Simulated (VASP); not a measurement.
Si2C3:

```
Si C
1.0
     4.39056    0.00000    0.00000
     0.00000    4.39056    0.00000
     0.00000    0.00000    4.39056
Si C
2 3
Cartesian
  0.0000 0.0000 0.0000
  2.1953 2.1953 2.1953
  2.1953 0.0000 0.0000
  0.0000 2.1953 0.0000
  0.0000 0.0000 2.1953
```

The cell was generated, and may not be a known phase.

```yaml
Program: VASP 6.6.1
Task: relaxation of cell and atoms
Functional: PBE
Potentials_or_basis: VASP PAW PBE potentials, release 64 (Si, C)
Cutoff: 600 eV
k_mesh: 4 × 4 × 4
Occupations: gaussian, width 0.2 eV
Spin: no spin polarisation
```

At the start: pressure -26.9 GPa; volume 16.93 Å³/atom.

Task: Where does the relaxation end?

Result: Over 3 steps the energy falls by 820.0 meV/atom and the volume is 10.60 Å³/atom (-37.4 %); space group Pm-3m (No. 221, to 0.1 Å) before and after.

Step by step:
| step | energy change (eV) | largest force (eV/Å) | pressure (GPa) | volume (Å³) |
| --- | --- | --- | --- | --- |
| 1 | 0.0000 | 0.0000 | -26.89 | 84.64 |
| 2 | -4.0808 | 0.0000 | -4.16 | 54.39 |
| 3 | -4.1001 | 0.0000 | -0.22 | 53.01 |

Final structure:
```xyz
5
Lattice="3.7564 0.0000 0.0000 0.0000 3.7564 0.0000 0.0000 0.0000 3.7564" Properties=species:S:1:pos:R:3 pbc="T T T"
Si    0.0000    0.0000    0.0000
Si    1.8782    1.8782    1.8782
C     1.8782    0.0000    0.0000
C     0.0000    1.8782    0.0000
C     0.0000    0.0000    1.8782
```

Caveat: the volume moved by over 15 % at a fixed basis, so the end points are rough.

The PBE cell relaxation behind this (5 atoms in its input) took 44 s of wall time on one MPI rank of Intel Xeon 8481C. Launch command: `mpirun -np 1 vasp_std > vasp.out`. The host was shared with other jobs, which can slow a run.
